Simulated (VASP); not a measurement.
Here is a VASP 6.6.1 calculation.

Contents of POSCAR:

```
Si12O23F
1.0
   -2.5104095144      4.3481568267      5.5092742089
    5.0208190287      0.0000000000      5.5092742089
    5.0208190287      8.6963136534      0.0000000000
Si O F
12 23 1
Direct
    0.4073938968      0.9481836225      0.0228787677
    0.8783717039      0.4072089599      0.3211843338
    0.0020275129     -0.0136832628      0.2588682359
    0.5026996035      0.5018938931      0.0097802164
    0.1096095356      0.5526947421      0.4621434697
    0.5884778549      0.0848947647      0.2045792172
    0.4226454304      0.9109062703      0.5338965185
    0.9133364342      0.4151546343      0.7948358805
    0.0056088392     -0.0188998513      0.7639544763
    0.5437274525      0.5096488726      0.4589976993
    0.0763561758      0.5647118175      0.9824562918
    0.5986487527      0.0895472622      0.6927361242
    0.0453129162      0.4340760392      0.3833824633
    0.5468821864      1.0157883823      0.0825474687
    0.0708299532      0.7853142054      0.3760931053
    0.5644855529      0.3238125964      0.1467212424
    0.1792919233      0.0125637876      0.1096382140
    0.3324477701      0.4536127403      0.4737215791
    0.8131707035      0.9783141469      0.2146824592
    0.4669936642      0.7134173440      0.0380858178
    0.9427087116      0.1698330068      0.3289022682
    0.4358559406      0.0417831509      0.3645248055
    0.9295640833      0.5260876702      0.1445367389
    0.0357812560      0.4535551188      0.8852622790
    0.5611303968      0.9712351841      0.5986278912
    0.0439886228      0.7991406374      0.9049939798
    0.5957076561      0.3139601477      0.6081446113
    0.1932442976     -0.0346756238      0.6240084995
    0.6788271266      0.4854600247      0.8624542773
    0.3048954353      0.4791603949      0.9883099911
    0.8135879376      0.9744437770      0.7257265046
    0.4965669037      0.6780787724      0.5508807823
    0.9706709289      0.1813151009      0.8095148980
    0.4326899532      0.0644335500      0.8507838389
    0.9643632096      0.5411837281      0.6269732184
    0.5207275920      0.6843425984      0.2993957428
```

The input INCAR.step1:

```
PREC = Accurate
ENCUT = 520
EDIFF = 1E-5
ISMEAR = -1
SIGMA = 0.01
LREAL = Auto
LASPH = True
NELM = 120
ALGO = Normal
ISIF = 2
LWAVE = True
NBANDS = 120
GGA = PE
NELECT = 194.0
GGA_COMPAT = False
```

INCAR.step2

```
PREC = Accurate
ENCUT = 520
EDIFF = 1E-6
ISMEAR = -1
SIGMA = 0.01
LREAL = Auto
LASPH = True
NELM = 120
ALGO = Normal
ISIF = 2
LWAVE = False
LCHARG = True
GGA = PE
LHFCALC = True
HFSCREEN = 0.2079
PRECFOCK = Fast
LELF = True
LVHAR = True
NBANDS = 120
ISTART = 1
NELECT = 194.0
GGA_COMPAT = False
```

File KPOINTS:

```
Automatic mesh
0
Gamma
  1 1 1
  0.25 0.25 0.25
```

Potentials or basis: VASP PAW PBE potentials, release 64 (Si, O, F).

Command:

```console
$ cat potpaw_PBE.64/Si/POTCAR potpaw_PBE.64/O/POTCAR potpaw_PBE.64/F/POTCAR > POTCAR
$ cp INCAR.step1 INCAR
$ mpirun -np 1 vasp_std > vasp.out
$ cp INCAR.step2 INCAR
$ mpirun -np 1 vasp_std > vasp.out
```

**Question.** Predict the largest force.

**Answer.** 0.433 eV/Å.

Forces in eV/Å, atoms in the order of the input:
```
Si   0.015 -0.018  0.014
Si  -0.367  0.078  0.214
Si   0.005  0.012  0.024
Si   0.003 -0.022  0.022
Si   0.032 -0.013 -0.051
Si  -0.020 -0.027 -0.002
Si   0.022  0.007 -0.006
Si   0.014 -0.007  0.001
Si   0.010  0.033  0.002
Si   0.259  0.081 -0.142
Si  -0.020  0.011 -0.015
Si  -0.013 -0.013  0.007
O    0.314 -0.079  0.028
O    0.220  0.031 -0.186
O   -0.116 -0.153 -0.117
O   -0.215 -0.300 -0.164
O   -0.093  0.300 -0.083
O    0.249 -0.139  0.255
O    0.318  0.071  0.138
O   -0.019 -0.194 -0.012
O   -0.091 -0.275  0.055
O   -0.311  0.246  0.106
O   -0.242  0.162  0.057
O    0.250 -0.122 -0.020
O    0.263 -0.087 -0.085
O   -0.230 -0.208 -0.115
O   -0.194 -0.087 -0.285
O    0.002  0.246  0.002
O   -0.002  0.377  0.006
O    0.267  0.026  0.153
O    0.259  0.014  0.202
O   -0.010 -0.418  0.112
O   -0.025 -0.255  0.021
O   -0.285  0.257  0.089
O   -0.305  0.174 -0.046
F    0.057  0.294 -0.179
```

Caveat: the k points lie up to 0.92 Å⁻¹ apart, too coarse for converged energies, forces and pressures; the cell carries a net charge on a neutralising background, which shifts energy and pressure; the PAW data sets were made with another functional, which shifts forces and pressure a little.

The HSE06 single point behind this (36 atoms in its input) needed 22 min on one MPI rank of AMD EPYC 7R13 (Zen 3). The host was shared with other jobs, which can slow a run.
